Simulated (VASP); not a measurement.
Input of a VASP 6.6.1 run:

File INCAR:

```
SYSTEM = Te2Mo
PREC = Accurate
ENCUT = 520
EDIFF = 1E-6
ISMEAR = 0
SIGMA = 0.05
LREAL = .False.
LASPH = .True.
NELM = 60
ALGO = Normal
ISIF = 2
LWAVE = .False.
LCHARG = .True.
GGA = PE
LELF = .True.
LVHAR = .True.
NBANDS = 35
```

Contents of KPOINTS:

```
regular mesh
0
Gamma
  9 9 1
  0 0 0
```

The input POSCAR:

```
Te2Mo
1.0
    3.5549909197      0.0000000000      0.0000000000
   -1.7774954599      3.0787124467      0.0000000000
    0.0000000000      0.0000000000     35.0365360304
Te Mo
4 2
Direct
    0.3333333333      0.6666666667      0.4507389091
    0.3106328534      0.6666666667      0.9483984951
    0.3560338133      0.6666666667      0.0516015049
    0.3333333333      0.6666666667      0.5492610909
    0.0000000000      0.0000000000      0.0000000000
    0.0000000000      0.0000000000      0.5000000000
```

Potentials or basis: VASP PAW PBE potentials, release 64 (Te, Mo_sv).

Command:

```console
$ cat potpaw_PBE.64/Te/POTCAR potpaw_PBE.64/Mo_sv/POTCAR > POTCAR
$ mpirun -np 1 vasp_std > vasp.out
```

Question: Predict the band gap on the k mesh.

Answer: 0.79 eV.

Question: Estimate the largest force.

Answer: 1.237 eV/Å.

Forces on the atoms (eV/Å):
```
Te   0.000  0.000 -1.237
Te   0.492 -0.032 -0.064
Te  -0.492 -0.032  0.064
Te   0.000  0.000  1.237
Mo   0.000  0.064  0.000
Mo   0.000  0.000  0.000
```

Caveat: the cell differs from its parent crystal (atoms displaced along several vibrational modes); there is no dipole correction, which matters where the two faces differ; spin-orbit coupling is left out, which moves the levels of the heavy elements.

Run time: the PBE single point behind this (6 atoms in its input) needed 8.1 min of wall time on one MPI rank of Intel Xeon 6975P-C (Granite Rapids). The host was shared with other jobs, which can slow a run.
